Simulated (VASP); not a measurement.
# SrPbBr3 (Pm-3m) in VASP: single point with PBEsol

Aim: the single point of SrPbBr3 with PBEsol.

All numbers are computed with VASP 6.6.1; they aren't measurements. Logs are shortened: lines on timing, memory, paths and dates and some standing lists are left out, and cuts for length are marked.

### 1 The cell of the first run

It takes space group Pm-3m (No. 221, cubic). The conventional cell has a = 5.517 Å, b = 5.517 Å, c = 5.517 Å, α = 90.00°, β = 90.00°, γ = 90.00°. Within 3.6 Å of Pb (site symmetry m-3m) lie 6 Br at 2.76 Å. Sr (site symmetry m-3m) has 12 Br at 3.90 Å and 8 Pb at 4.78 Å within 5.1 Å. Within 3.6 Å of Br (site symmetry 4/mmm) lie 2 Pb at 2.76 Å.

### 2 Single point, PBEsol

The input, POSCAR:

```
SrPbBr3
1.0
    5.5168100000      0.0000000000      0.0000000000
    0.0000000000      5.5168100000      0.0000000000
    0.0000000000      0.0000000000      5.5168100000
Pb Sr Br
1 1 3
Direct
    0.5000000000      0.5000000000      0.5000000000
    0.0000000000      0.0000000000      0.0000000000
    0.0000000000      0.5000000000      0.5000000000
    0.5000000000      0.0000000000      0.5000000000
    0.5000000000      0.5000000000      0.0000000000
```

The input, INCAR.step1:

```
SYSTEM = SrPbBr3
PREC     = Accurate       ! precision mode
ENCUT    = 400            ! plane-wave cutoff, eV
EDIFF    = 1E-6           ! SCF threshold, eV
ISMEAR   = -1             ! smearing method
SIGMA    = 0.0971         ! smearing width, eV
LREAL    = .False.        ! projectors in reciprocal space
LASPH    = .True.         ! aspherical terms in the spheres
NELM     = 120            ! most SCF steps
ALGO     = Normal         ! electronic algorithm
ISIF     = 2              ! what is computed and relaxed
LWAVE    = .False.        ! write WAVECAR
LCHARG   = .True.         ! write CHGCAR
GGA      = PS             ! functional
NBANDS   = 30             ! bands
GGA_COMPAT= .False.      
NEDOS    = 2001           ! points of the DOS
LORBIT   = 11             ! projections on sites
```

The input, KPOINTS.step1:

```
regular mesh
0
Gamma
  6 6 6
  0 0 0
```

The input, INCAR.step2:

```
SYSTEM = SrPbBr3
PREC     = Accurate       ! precision mode
ENCUT    = 400            ! plane-wave cutoff, eV
EDIFF    = 1E-6           ! SCF threshold, eV
ISMEAR   = -5             ! smearing method
SIGMA    = 0.0971         ! smearing width, eV
LREAL    = .False.        ! projectors in reciprocal space
LASPH    = .True.         ! aspherical terms in the spheres
NELM     = 120            ! most SCF steps
ALGO     = Normal         ! electronic algorithm
ISIF     = 2              ! what is computed and relaxed
LWAVE    = .False.        ! write WAVECAR
LCHARG   = .False.        ! write CHGCAR
GGA      = PS             ! functional
LORBIT   = 10             ! projections on sites
NEDOS    = 1001           ! points of the DOS
ICHARG   = 11             ! starting density
GGA_COMPAT= .False.
```

The input, KPOINTS.step2:

```
regular mesh
0
Gamma
  9 9 9
  0 0 0
```

Potentials or basis: VASP PAW PBE potentials, release 64 (Pb_d, Sr_sv, Br).

Launch:

```bash
$ cat potpaw_PBE.64/Pb_d/POTCAR potpaw_PBE.64/Sr_sv/POTCAR potpaw_PBE.64/Br/POTCAR > POTCAR
$ cp INCAR.step1 INCAR
$ cp KPOINTS.step1 KPOINTS
$ mpirun -np 1 vasp_std > vasp.out
$ cp INCAR.step2 INCAR
$ cp KPOINTS.step2 KPOINTS
$ mpirun -np 1 vasp_std > vasp.out
```

OUTCAR:

```text
SYSTEM = SrPbBr3
   PREC = Accurate
   ENCUT = 400
   EDIFF = 1E-6
   ISMEAR = -5
   LREAL = .False.
   LASPH = .True.
   NELM = 120
   ISIF = 2
   GGA = PS
   LORBIT = 10
   ICHARG = 11

 ion  position               nearest neighbor table
   1  0.500  0.500  0.500-   3 2.76   4 2.76   5 2.76   5 2.76   4 2.76   3 2.76
   2  0.000  0.000  0.000-   3 3.90   4 3.90   5 3.90   3 3.90   4 3.90   3 3.90   5 3.90   3 3.90
                             4 3.90   5 3.90   4 3.90   5 3.90
   3  0.000  0.500  0.500-   1 2.76   1 2.76   2 3.90   2 3.90   2 3.90   2 3.90
   4  0.500  0.000  0.500-   1 2.76   1 2.76   2 3.90   2 3.90   2 3.90   2 3.90
   5  0.500  0.500  0.000-   1 2.76   1 2.76   2 3.90   2 3.90   2 3.90   2 3.90

  LATTYP: Found a simple cubic cell.
 ALAT       =     5.5168100000

  Lattice vectors:

 A1 = (   5.5168100000,   0.0000000000,   0.0000000000)
 A2 = (   0.0000000000,   5.5168100000,   0.0000000000)
 A3 = (   0.0000000000,   0.0000000000,   5.5168100000)

Analysis of symmetry for initial positions (statically):
=====================================================================
 Subroutine PRICEL returns:
 Original cell was already a primitive cell.

 Routine SETGRP: Setting up the symmetry group for a
 simple cubic supercell.

 Subroutine GETGRP returns: Found 48 space group operations
 (whereof 48 operations were pure point group operations)
 out of a pool of 48 trial point group operations.

The static configuration has the point symmetry O_h .

Analysis of symmetry for dynamics (positions and initial velocities):
=====================================================================
 Subroutine PRICEL returns:
 Original cell was already a primitive cell.

 Routine SETGRP: Setting up the symmetry group for a
 simple cubic supercell.

 Subroutine GETGRP returns: Found 48 space group operations
 (whereof 48 operations were pure point group operations)
 out of a pool of 48 trial point group operations.

The dynamic configuration has the point symmetry O_h .

 Subroutine INISYM returns: Found 48 space group operations
 (whereof 48 operations are pure point group operations),
 and found     1 'primitive' translations

----------------------------------------------------------------------------------------

                                     Primitive cell

  volume of cell :     167.9052

  direct lattice vectors                    reciprocal lattice vectors
     5.516810000  0.000000000  0.000000000     0.181264173  0.000000000  0.000000000
     0.000000000  5.516810000  0.000000000     0.000000000  0.181264173  0.000000000
     0.000000000  0.000000000  5.516810000     0.000000000  0.000000000  0.181264173
[... 102 lines left out ...]
   PSTRESS=    0.0 pullay stress
   NELECT =      45.0000    total number of electrons
   NUPDOWN=      -1.0000    fix difference up-down
   EMIN   =  10.00;   EMAX   =-10.00  energy-range for DOS
   EFERMI =   0.00;   METHOD = LEGACY
   ISMEAR =    -5;   SIGMA  =   0.10  broadening in eV -4-tet -1-fermi 0-gaus
   EFERMI_NEDOS =   21; number of points for ismear=-14 and -15
   IALGO  =     38    algorithm
   IMIX   =      4    mixing-type and parameters
     AMIX     =   0.40;   BMIX     =  1.00
     AMIX_MAG =   1.60;   BMIX_MAG =  1.00
  volume/ion in A,a.u.               =      33.58       226.62
  Fermi-wavevector in a.u.,A,eV,Ry     =   1.055499  1.994603 15.157940  1.114077
  Thomas-Fermi vector in A             =   2.190699
   LORBIT       =     10    0 simple, 1 ext, 2 COOP (PROOUT), +10 PAW based schemes
   GGA     = PS    functional components
   LHFCALC =     F    Hartree Fock is set to
   AEXX    =    0.0000 exact exchange contribution
   IVDW    =     0    specifies the selected vdW correction
   LEPSILON=     F    determine dielectric tensor
   LRPA    =     F    only Hartree local field effects (RPA)
 non-spin polarized calculation
 Fermi weights with tetrahedron method with Bloechl corrections
  energy-cutoff  :      400.00
  volume of cell :      167.91
 maximum number of plane-waves:      3070
 NGX is ok and might be reduce to    36

 number of electron      44.9999999 magnetization

 Free energy of the ion-electron system (eV)
  ---------------------------------------------------
  ext. energy  EPLUGINS =         0.00000000
  ---------------------------------------------------
  free energy    TOTEN  =       -15.27642631 eV

  energy without entropy =      -15.27642631  energy(sigma->0) =      -15.27642631

 E-fermi :   4.8838     XC(G=0):  -8.5963

 val. band max:        4.8662025127   @ k =   0.3333   0.2222   0.0000
 cond. band min:       4.8335431040   @ k =   0.4444   0.3333   0.3333
 fundamental gap:     -0.0326594087
 Fermi energy:         4.8838094993

 k-point     1 :       0.0000    0.0000    0.0000
  band No.  band energies     occupation
      1     -33.8099      2.00000
      2     -15.7266      2.00000
      3     -15.7266      2.00000
      4     -15.7266      2.00000
      5     -14.0153      2.00000
      6     -14.0153      2.00000
[... 709 lines left out ...]
     26       6.1157      0.00000
     27       6.3698      0.00000

 [... further k-points ...]
[... 5 lines left out ...]
  --------------------------------------------------------------------------------------
  -------------------------------------------------------------------------------------
  Total        5.0676145      5.0676145      5.0676145      0.0000000      0.0000000      0.0000000
  in kB       48.3559668     48.3559668     48.3559668      0.0000000      0.0000000      0.0000000
  external PRESSURE =      48.3559668 kB  Pullay stress =       0.0000000 kB

 VOLUME and BASIS-vectors are now :
 -----------------------------------------------------------------------------
  energy-cutoff  :      400.00
  volume of cell :      167.91
      direct lattice vectors                 reciprocal lattice vectors
     5.516810000  0.000000000  0.000000000     0.181264173  0.000000000  0.000000000
     0.000000000  5.516810000  0.000000000     0.000000000  0.181264173  0.000000000
     0.000000000  0.000000000  5.516810000     0.000000000  0.000000000  0.181264173

 POSITION                                       TOTAL-FORCE (eV/Angst)
 -----------------------------------------------------------------------------------
      2.75841      2.75841      2.75841         0.000000      0.000000      0.000000
      0.00000      0.00000      0.00000         0.000000      0.000000      0.000000
      0.00000      2.75841      2.75841         0.000000      0.000000      0.000000
      2.75841      0.00000      2.75841         0.000000      0.000000      0.000000
      2.75841      2.75841      0.00000         0.000000      0.000000      0.000000
 -----------------------------------------------------------------------------------
    total drift:                                0.000000      0.000000      0.000000

  FREE ENERGIE OF THE ION-ELECTRON SYSTEM (eV)
  ---------------------------------------------------
  free  energy   TOTEN  =       -15.2764263097 eV

  energy  without entropy=      -15.2764263097  energy(sigma->0) =      -15.27642631

 total charge

# of ion       s       p       d       tot
------------------------------------------
    1        1.486   0.668   9.873  12.027
    2        2.050   5.667   0.059   7.776
    3        1.622   3.219   0.024   4.865
    4        1.622   3.219   0.024   4.865
    5        1.622   3.219   0.024   4.865
--------------------------------------------------
tot          8.403  15.991  10.005  34.399
```

It took 1.8 min on 1 thread of Intel Xeon (Emerald Rapids), shared host; peak memory 0.27 GiB.

What came out:

```yaml
Valence_electrons_inside_the_program's_atomic_spheres: Pb 12.03; Sr 7.78; Br 4.87
```

Caveat: the PAW data sets were made with another functional, which shifts forces and pressure a little; spin-orbit coupling is left out, which moves the levels of the heavy elements; an odd number of electrons without spin polarisation forces a metal; a magnetic or distorted state may lie lower.
